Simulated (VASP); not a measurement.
GaP: single point with LDA

**Measured values to compare with.**

“Stacking defects in GaP nanowires: Electronic structure and optical properties”, 2018, arxiv:1810.01194 quotes, for a bulk crystal of GaP at 10 K: band gap 2.34 eV (indirect).

The system is GaP.

```xyz
2
Lattice="0.0000 2.6957 2.6957 2.6957 0.0000 2.6957 2.6957 2.6957 0.0000" Properties=species:S:1:pos:R:3 pbc="T T T"
Ga    0.0000    0.0000    0.0000
P     4.0435    4.0435    4.0435
```

```
Program                : VASP 6.6.1
Task                   : single point
Functional             : LDA
Potentials or basis    : VASP PAW LDA potentials, release 64 (Ga_d, P)
Cutoff                 : 500 eV
k mesh                 : 8 × 8 × 8
Occupations            : gaussian, width 0.01 eV
Spin                   : no spin polarisation
Dipole correction      : no
Further INCAR settings : ALGO = Normal; EDIFF = 1e-06; NBANDS = 16
```

```json
{"Pressure": "0.1 GPa", "Band gap on the k mesh": "1.43 eV (least direct gap 1.91 eV)"}
```

Levels at points of the mesh, in eV from the valence-band top:
| k point | band 6 | band 7 | band 8 | band 9 | band 10 | band 11 | band 12 | band 13 |
| --- | --- | --- | --- | --- | --- | --- | --- | --- |
| (0.00, 0.00, 0.00) | -12.76 | 0.00 | 0.00 | 0.00 | 1.91 | 3.78 | 3.78 | 3.78 |
| (0.50, 0.00, 0.00) | -10.57 | -6.90 | -1.18 | -1.18 | 1.62 | 4.62 | 4.62 | 8.11 |
| (0.50, 0.50, 0.00) | -9.60 | -7.00 | -2.82 | -2.82 | 1.43 | 1.65 | 10.70 | 10.70 |

Wall time 11 s on 1 thread of Intel(R) Xeon(R) Processor (Emerald Rapids), on a shared host, peak memory 0.14 GiB.

A measured gap of GaP is 2.34 eV (indirect; 10 K; quoted in “Stacking defects in GaP nanowires: Electronic structure and optical properties”, 2018, arxiv:1810.01194); the calculated 1.43 eV misses it by -0.91 eV. Spin-orbit coupling on Ga is left out. The value is that of LDA on a finite k mesh, which can miss the band edges, without temperature or zero-point motion. Semilocal functionals fall short of measured gaps as a rule.
